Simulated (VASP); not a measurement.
# ErH (Fm-3m) in VASP: a series of runs

ErH is run at these levels: PBE; tasks: single point.

Everything below comes from runs of VASP 6.6.1. Logs are shortened: lines on timing, memory, paths and dates and some standing lists are left out, and cuts for length are marked.

## (1) The cell of the first run

The structure is cubic, space group Fm-3m (No. 225). Conventional cell: a = 4.872 Å, b = 4.872 Å, c = 4.872 Å, α = 90.00°, β = 90.00°, γ = 90.00°. Er (site symmetry m-3m) has 6 H at 2.44 Å within 3.2 Å. H (site symmetry m-3m) has 6 Er at 2.44 Å within 3.2 Å.

## (2) Single point, PBE, collinear spin, zero start

Input file INCAR:

```
SYSTEM = ErH
PREC = Accurate
ENCUT = 600
EDIFF = 1E-6
ISMEAR = -1
SIGMA = 0.05
LREAL = .FALSE.
LASPH = .TRUE.
NELM = 200
ALGO = Normal
ISIF = 2
LWAVE = .FALSE.
LCHARG = .TRUE.
ISPIN = 2
MAGMOM = 0 0
LORBIT = 11
NUPDOWN = 0.0
LMAXMIX = 6
GGA = PE
LELF = .TRUE.
LVHAR = .TRUE.
NBANDS = 22
GGA_COMPAT = .FALSE.
```

Input file KPOINTS:

```
regular mesh
0
G
  8 8 8
  0 0 0
```

Input file POSCAR:

```
ErH
1.0
    0.0000000000      2.4358500000      2.4358500000
    2.4358500000      0.0000000000      2.4358500000
    2.4358500000      2.4358500000      0.0000000000
Er H
1 1
Direct
    0.0000000000      0.0000000000      0.0000000000
    0.5000000000      0.5000000000      0.5000000000
```

Potentials or basis: VASP PAW PBE potentials, release 64 (Er, H).

The run is started by

```sh
$ cat potpaw_PBE.64/Er/POTCAR potpaw_PBE.64/H/POTCAR > POTCAR
$ mpirun -np 1 vasp_std > vasp.out
```

OUTCAR:

```text
SYSTEM = ErH
   PREC = Accurate
   ENCUT = 600
   EDIFF = 1E-6
   ISMEAR = -1
   LREAL = .FALSE.
   LASPH = .TRUE.
   NELM = 200
   ISIF = 2
   ISPIN = 2
   LORBIT = 11
   NUPDOWN = 0.0
   GGA = PE

 ion  position               nearest neighbor table
   1  0.000  0.000  0.000-
   2  0.500  0.500  0.500-

  LATTYP: Found a face centered cubic cell.
 ALAT       =     4.8717000000

  Lattice vectors:

 A1 = (   0.0000000000,   2.4358500000,   2.4358500000)
 A2 = (   2.4358500000,   0.0000000000,   2.4358500000)
 A3 = (   2.4358500000,   2.4358500000,   0.0000000000)

Analysis of symmetry for initial positions (statically):
=====================================================================
 Subroutine PRICEL returns:
 Original cell was already a primitive cell.

 Routine SETGRP: Setting up the symmetry group for a
 face centered cubic supercell.

 Subroutine GETGRP returns: Found 48 space group operations
 (whereof 48 operations were pure point group operations)
 out of a pool of 48 trial point group operations.

The static configuration has the point symmetry O_h .

Analysis of symmetry for dynamics (positions and initial velocities):
=====================================================================
 Subroutine PRICEL returns:
 Original cell was already a primitive cell.

 Routine SETGRP: Setting up the symmetry group for a
 face centered cubic supercell.

 Subroutine GETGRP returns: Found 48 space group operations
 (whereof 48 operations were pure point group operations)
 out of a pool of 48 trial point group operations.

The dynamic configuration has the point symmetry O_h .

Analysis of structural, dynamic, and magnetic symmetry:
=====================================================================
 Subroutine PRICEL returns:
 Original cell was already a primitive cell.

 Routine SETGRP: Setting up the symmetry group for a
 face centered cubic supercell.

 Subroutine GETGRP returns: Found 48 space group operations
 (whereof 48 operations were pure point group operations)
 out of a pool of 48 trial point group operations.

The overall configuration has the point symmetry O_h .

 Subroutine INISYM returns: Found 48 space group operations
 (whereof 48 operations are pure point group operations),
 and found     1 'primitive' translations

----------------------------------------------------------------------------------------

                                     Primitive cell

  volume of cell :      28.9056

  direct lattice vectors                    reciprocal lattice vectors
     0.000000000  2.435850000  2.435850000    -0.205267155  0.205267155  0.205267155
     2.435850000  0.000000000  2.435850000     0.205267155 -0.205267155  0.205267155
     2.435850000  2.435850000  0.000000000     0.205267155  0.205267155 -0.205267155

  length of vectors
     3.444812106  3.444812106  3.444812106     0.355533142  0.355533142  0.355533142

  position of ions in fractional coordinates (direct lattice)
     0.000000000  0.000000000  0.000000000
     0.500000000  0.500000000  0.500000000

  ion indices of the primitive-cell ions
   primitive index   ion index
                 1           1
                 2           2

----------------------------------------------------------------------------------------

 KPOINTS: regular mesh

Automatic generation of k-mesh.
 Grid dimensions read from file:
 generate k-points for:    8    8    8

 Generating k-lattice:

  Cartesian coordinates                     Fractional coordinates (reciprocal lattice)
    -0.025658394  0.025658394  0.025658394     0.125000000  0.000000000  0.000000000
     0.025658394 -0.025658394  0.025658394     0.000000000  0.125000000  0.000000000
     0.025658394  0.025658394 -0.025658394     0.000000000  0.000000000  0.125000000

  Length of vectors
     0.044441643  0.044441643  0.044441643

  Shift w.r.t. Gamma in fractional coordinates (k-lattice)
     0.000000000  0.000000000  0.000000000

 Subroutine IBZKPT returns following result:
 ===========================================

 Found     29 irreducible k-points:

 Following reciprocal coordinates:
            Coordinates               Weight
  0.000000  0.000000  0.000000      1.000000
  0.125000  0.000000  0.000000      8.000000
  0.250000  0.000000  0.000000      8.000000
  0.375000  0.000000  0.000000      8.000000
  0.500000  0.000000  0.000000      4.000000
  0.125000  0.125000  0.000000      6.000000
[... 16 lines left out ...]
  0.500000  0.250000  0.125000     48.000000
 -0.375000  0.250000  0.125000     24.000000
 [... further k-points ...]
   k-points           NKPTS =     29   k-points in BZ     NKDIM =     29   number of bands    NBANDS=     22
   number of dos      NEDOS =    301   number of ions     NIONS =      2
   total plane-waves  NPLWV =  21952
   dimension x,y,z NGX =    28 NGY =   28 NGZ =   28
   dimension x,y,z NGXF=    56 NGYF=   56 NGZF=   56
   ions per type =               1   1
   NGX,Y,Z   is equivalent  to a cutoff of  13.51, 13.51, 13.51 a.u.
   NGXF,Y,Z  is equivalent  to a cutoff of  27.03, 27.03, 27.03 a.u.
 SYSTEM =  ErH
   PREC   = accura    normal or accurate (medium, high low for compatibility)
   ISTART =      0    job   : 0-new  1-cont  2-samecut
   ICHARG =      2    charge: 1-file 2-atom 10-const
   ISPIN  =      2    spin polarized calculation?
   LNONCOLLINEAR =      F non collinear calculations
   LSORBIT =      F    spin-orbit coupling
   LASPH  =      T    aspherical Exc in radial PAW
   ENCUT  =  600.0 eV  44.10 Ry    6.64 a.u.   6.88  6.88  6.88*2*pi/ulx,y,z
   NELM   =    200;   NELMIN=  2; NELMDL= -5     # of ELM steps
   EDIFF  = 0.1E-05   stopping-criterion for ELM
   LREAL  =      F    real-space projection
   EDIFFG = 0.1E-04   stopping-criterion for IOM
   NSW    =      0    number of steps for IOM
   IBRION =     -1    ionic relax: 0-MD 1-quasi-New 2-CG
   NFREE  =      0    steps in history (QN), initial steepest desc. (CG)
   ISIF   =      2    stress and relaxation
   ISYM   =      2    0-nonsym 1-usesym 2-fastsym
   POTIM  = 0.5000    time-step for ionic-motion
   TEBEG  =    0.0;   TEEND  =   0.0 temperature during run
   PSTRESS=    0.0 pullay stress
   NELECT =      23.0000    total number of electrons
   NUPDOWN=       0.0000    fix difference up-down
   EMIN   =  10.00;   EMAX   =-10.00  energy-range for DOS
   EFERMI =   0.00;   METHOD = LEGACY
   ISMEAR =    -1;   SIGMA  =   0.05  broadening in eV -4-tet -1-fermi 0-gaus
   EFERMI_NEDOS =   21; number of points for ismear=-14 and -15
   IALGO  =     38    algorithm
   IMIX   =      4    mixing-type and parameters
     AMIX     =   0.40;   BMIX     =  1.00
     AMIX_MAG =   1.60;   BMIX_MAG =  1.00
  volume/ion in A,a.u.               =      14.45        97.53
  Fermi-wavevector in a.u.,A,eV,Ry     =   1.517016  2.866745 31.311609  2.301338
  Thomas-Fermi vector in A             =   2.626328
   LORBIT       =     11    0 simple, 1 ext, 2 COOP (PROOUT), +10 PAW based schemes
   GGA     = PE    functional components
   LHFCALC =     F    Hartree Fock is set to
   AEXX    =    0.0000 exact exchange contribution
   IVDW    =     0    specifies the selected vdW correction
   LEPSILON=     F    determine dielectric tensor
   LRPA    =     F    only Hartree local field effects (RPA)
 spin polarized calculation
  energy-cutoff  :      600.00
  volume of cell :       28.91
 maximum number of plane-waves:       982
   NGX = 13   NGY = 13   NGZ = 13

 number of electron      23.0000008 magnetization       0.0000000

 number of electron      23.0000006 magnetization      -0.0000003

 Free energy of the ion-electron system (eV)
  ---------------------------------------------------
  ext. energy  EPLUGINS =         0.00000000
  ---------------------------------------------------
  free energy    TOTEN  =        -8.28973968 eV

  energy without entropy =       -8.17095048  energy(sigma->0) =       -8.23034508

 E-fermi :   2.9160     XC(G=0): -10.8869

 val. band max:        3.4504942112   @ k =  -0.2500   0.5000   0.2500
 cond. band min:       2.9295933178   @ k =   0.1250   0.0000   0.0000
 fundamental gap:     -0.5209008935
 Fermi energy:         3.4615208851

 spin component 1

 k-point     1 :       0.0000    0.0000    0.0000
  band No.  band energies     occupation
      1     -44.9508      1.00000
      2     -18.9917      1.00000
      3     -18.9917      1.00000
      4     -18.9917      1.00000
      5      -4.8788      1.00000
      6       2.8263      1.00000
[... 14 lines left out ...]
     21      15.3440      0.00000
     22      15.3440      0.00000

 k-point     2 :       0.1250    0.0000    0.0000
  band No.  band energies     occupation
      1     -44.9406      1.00000
      2     -19.1424      1.00000
      3     -19.0084      1.00000
      4     -19.0084      1.00000
      5      -4.4495      1.00000
      6       2.7855      1.00000
[... 14 lines left out ...]
     21      16.4156      0.00000
     22      16.7709      0.00000

 k-point     3 :       0.2500    0.0000    0.0000
  band No.  band energies     occupation
      1     -44.9158      1.00000
      2     -19.4865      1.00000
      3     -19.0484      1.00000
      4     -19.0484      1.00000
      5      -3.3251      1.00000
      6       2.7110      1.00000
[... 14 lines left out ...]
     21      18.9057      0.00000
     22      18.9057      0.00000
[... 476 lines left out ...]
 k-point    23 :       0.5000    0.2500    0.1250
  band No.  band energies     occupation
      1     -44.8775      1.00000
      2     -19.7263      1.00000
      3     -19.3162      1.00000
      4     -19.1539      1.00000
      5      -1.8272      1.00000
      6       2.0684      1.00000
[... 14 lines left out ...]
     21      19.0712      0.00000
     22      19.8556      0.00000

 k-point    24 :      -0.3750    0.2500    0.1250
  band No.  band energies     occupation
      1     -44.8692      1.00000
      2     -19.7959      1.00000
      3     -19.3471      1.00000
      4     -19.1818      1.00000
      5      -1.3995      1.00000
      6       1.6252      1.00000
[... 14 lines left out ...]
     21      17.4454      0.00000
     22      21.6323      0.00000

 [... further k-points ...]

 spin component 2

 k-point     1 :       0.0000    0.0000    0.0000
  band No.  band energies     occupation
      1     -45.1602      1.00000
      2     -19.0567      1.00000
      3     -19.0567      1.00000
      4     -19.0567      1.00000
      5      -4.3751      1.00000
      6       1.6855      1.00000
[... 14 lines left out ...]
     21      15.6170      0.00000
     22      15.6170      0.00000

 k-point     2 :       0.1250    0.0000    0.0000
  band No.  band energies     occupation
      1     -45.1508      1.00000
      2     -19.1943      1.00000
      3     -19.0720      1.00000
      4     -19.0720      1.00000
      5      -3.9702      1.00000
      6       1.6955      1.00000
[... 14 lines left out ...]
     21      16.6782      0.00000
     22      17.0825      0.00000

 k-point     3 :       0.2500    0.0000    0.0000
  band No.  band energies     occupation
      1     -45.1279      1.00000
      2     -19.5103      1.00000
      3     -19.1086      1.00000
      4     -19.1086      1.00000
      5      -2.9093      1.00000
      6       1.7283      1.00000
[... 14 lines left out ...]
     21      19.1426      0.00000
     22      19.1426      0.00000
[... 476 lines left out ...]
 k-point    23 :       0.5000    0.2500    0.1250
  band No.  band energies     occupation
      1     -45.0925      1.00000
      2     -19.7312      1.00000
      3     -19.3537      1.00000
      4     -19.2057      1.00000
      5      -1.6416      1.00000
      6       1.8188      1.00000
[... 14 lines left out ...]
     21      19.9447      0.00000
     22      20.5120      0.00000

 k-point    24 :      -0.3750    0.2500    0.1250
  band No.  band energies     occupation
      1     -45.0848      1.00000
      2     -19.7962      1.00000
      3     -19.3811      1.00000
      4     -19.2317      1.00000
      5      -1.3040      1.00000
      6       1.8518      1.00000
[... 14 lines left out ...]
     21      18.1151      0.00000
     22      22.3618      0.00000

 [... further k-points ...]

------------------------ aborting loop because EDIFF is reached ----------------------------------------

  FORCE on cell =-STRESS in cart. coord.  units (eV):
  Direction    XX          YY          ZZ          XY          YZ          ZX
  --------------------------------------------------------------------------------------
  -------------------------------------------------------------------------------------
  Total        0.4704486      0.4704486      0.4704486      0.0000000     -0.0000000      0.0000000
  in kB       26.0760080     26.0760080     26.0760080      0.0000000     -0.0000000      0.0000000
  external PRESSURE =      26.0760080 kB  Pullay stress =       0.0000000 kB

 VOLUME and BASIS-vectors are now :
 -----------------------------------------------------------------------------
  energy-cutoff  :      600.00
  volume of cell :       28.91
      direct lattice vectors                 reciprocal lattice vectors
     0.000000000  2.435850000  2.435850000    -0.205267155  0.205267155  0.205267155
     2.435850000  0.000000000  2.435850000     0.205267155 -0.205267155  0.205267155
     2.435850000  2.435850000  0.000000000     0.205267155  0.205267155 -0.205267155

 POSITION                                       TOTAL-FORCE (eV/Angst)
 -----------------------------------------------------------------------------------
      0.00000      0.00000      0.00000         0.000000     -0.000000      0.000000
      2.43585      2.43585      2.43585         0.000000      0.000000     -0.000000
 -----------------------------------------------------------------------------------
    total drift:                               -0.000000     -0.000000     -0.000000

  FREE ENERGIE OF THE ION-ELECTRON SYSTEM (eV)
  ---------------------------------------------------
  free  energy   TOTEN  =        -8.2897396797 eV

  energy  without entropy=       -8.1709504750  energy(sigma->0) =       -8.23034508

 total charge

# of ion       s       p       d       f       tot
--------------------------------------------------
    1        2.092   5.776   0.430  11.483  19.780
    2        0.515   0.008   0.000   0.000   0.523
--------------------------------------------------
tot          2.607   5.784   0.430  11.483  20.304

 magnetization (x)

# of ion       s       p       d       f       tot
--------------------------------------------------
    1        0.018   0.039   0.203  -0.767  -0.508
    2       -0.007   0.003   0.000   0.000  -0.004
--------------------------------------------------
tot          0.011   0.042   0.203  -0.767  -0.512
```

It took 2.3 min on 1 thread of Intel Xeon (Emerald Rapids), shared host; peak memory 0.2 GiB.

What came out:

```yaml
Free_energy: -8.2897 eV
Pressure: 2.6 GPa
Net_moment: 0.00 μB per cell
Site_moments: Er -0.51; H -0.00 μB
Valence_electrons_inside_the_program's_atomic_spheres: Er 19.78; H 0.52
```

Caveat: the magnetic or orbital state may not be the lowest; spin-orbit coupling is left out, which moves the levels of the heavy elements; the total moment is fixed, so each spin has its own Fermi level; semilocal functionals describe open f shells poorly, which spoils levels, moments and volumes.

## (3) Single point, PBE, collinear spin, ferromagnetic start

Input file INCAR:

```
SYSTEM = ErH
  ALGO = Normal
  EDIFF = 1E-6
  ENCUT = 600
  GGA = PE
  GGA_COMPAT = .FALSE.
  ISIF = 2
  ISMEAR = -1
  ISPIN = 2
  LASPH = .TRUE.
  LCHARG = .FALSE.
  LMAXMIX = 6
  LORBIT = 11
  LREAL = .FALSE.
  LWAVE = .FALSE.
  MAGMOM = 1.5 0
  NBANDS = 22
  NELM = 200
  NUPDOWN = 1.5
  PREC = Accurate
  SIGMA = 0.05
```

Input file KPOINTS:

```
k-points
0
G
  8 8 8
  0 0 0
```

POSCAR is that of step 2.

Potentials or basis: VASP PAW PBE potentials, release 64 (Er, H).

The run is started by

```sh
$ cat potpaw_PBE.64/Er/POTCAR potpaw_PBE.64/H/POTCAR > POTCAR
$ mpirun -np 1 vasp_std > vasp.out
```

It took 95 s on 1 thread of Intel Xeon (Emerald Rapids), shared host; peak memory 0.2 GiB.

Results (log left out):

* Free energy: -9.0329 eV
* Pressure: 3.1 GPa
* Net moment: 1.50 μB per cell
* Site moments: Er +2.06; H +0.00 μB
* Valence electrons inside the program's atomic spheres: Er 19.73; H 0.52

Caveat: the magnetic or orbital state may not be the lowest; the cell stands under pressure; spin-orbit coupling is left out, which moves the levels of the heavy elements; the total moment is fixed, so each spin has its own Fermi level and the state may be an excited one; semilocal functionals describe open f shells poorly, which spoils levels, moments and volumes.
